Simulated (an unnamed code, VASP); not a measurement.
## Ca4Pt in VASP and in the unnamed code

File INCAR:

```
SYSTEM = Ca4Pt
  ALGO = Fast
  EDIFF = 1E-7
  ENCUT = 520
  GGA = PE
  ISIF = 2
  ISMEAR = 0
  LASPH = .True.
  LCHARG = .False.
  LREAL = .False.
  LWAVE = .False.
  NBANDS = 33
  NELM = 80
  PREC = Accurate
  SIGMA = 0.1
```

KPOINTS

```
k-points
0
Gamma
  8 8 8
  0 0 0
```

File POSCAR:

```
Ca4Pt
1.0
    5.4320898503      0.0000000000      0.0000000000
    0.0000000000      5.4320898503      0.0000000000
    0.0000000000      0.0000000000      5.4320898503
Ca Pt
4 1
Direct
    0.0000000000      0.5000000000      0.5000000000
    0.5000000000      0.0000000000      0.5000000000
    0.5000000000      0.5000000000      0.0000000000
    0.0000000000      0.0000000000      0.0000000000
    0.5000000000      0.5000000000      0.5000000000
```

Input for the unnamed code:

```yaml
crystal:
  lattice:
    - [5.4320898503, 0.0, 0.0]
    - [0.0, 5.4320898503, 0.0]
    - [0.0, 0.0, 5.4320898503]
  atoms:
    - { symbol: Ca, position: [0.0, 0.5, 0.5] }
    - { symbol: Ca, position: [0.5, 0.0, 0.5] }
    - { symbol: Ca, position: [0.5, 0.5, 0.0] }
    - { symbol: Ca, position: [0.0, 0.0, 0.0] }
    - { symbol: Pt, position: [0.5, 0.5, 0.5] }
basis:
  ecutwfc: 420
kpoints:
  mp_grid: { grid: [8, 8, 8] }
hamiltonian:
  xc: pbe
scf:
  occupations: { method: gaussian, width: 0.1 }
output:
  forces: true
  stress: true
  eigenvalues: true
```

Alike in both runs: task single point; functional PBE; k mesh 8 × 8 × 8; occupations gaussian, width 0.1 eV; no spin polarisation.

```csv
,VASP,unnamed code
version,VASP 6.6.1,unnamed code
potentials or method,"VASP PAW PBE potentials, release 64 (Ca_sv, Pt)","scalar-relativistic, plane waves, PAW"
plane-wave cutoff (eV),520,420
valence electrons in the cell,50,58
```

|  | VASP | unnamed code | unnamed code less VASP |
| --- | --- | --- | --- |
| gap on the k mesh at the Fermi level (eV) | none | none | - |
| pressure (GPa) | 4.9 | 4.8 | -0.08 |

A gap of «none» marks a metal or a gap that the smearing closes. VASP's potentials hold 50 valence electrons a cell and the unnamed code's 58, so a difference there can come from the potentials and not from the codes.

Neither program's run includes spin-orbit coupling.

Run times:

|  | VASP | unnamed code |
| --- | --- | --- |
| wall time | not given | 4.3 s |
| run on | 1 core | 1 thread |
| processor | Intel Xeon 6975P-C (Granite Rapids) | AMD EPYC 9R14 (Zen 4) |
| launch command | `mpirun -np 1 vasp_std > vasp.out` | `dft run input.yaml --threads 1 --pin off --max-ram 2048MiB --backend cpu --events-out ev --progress --plain --runs-dir out` |

Each run was timed once on a host shared with other jobs, which can slow it. A time includes anything else that the run computed. The unnamed code was a development build. These times show the scale of the cost.
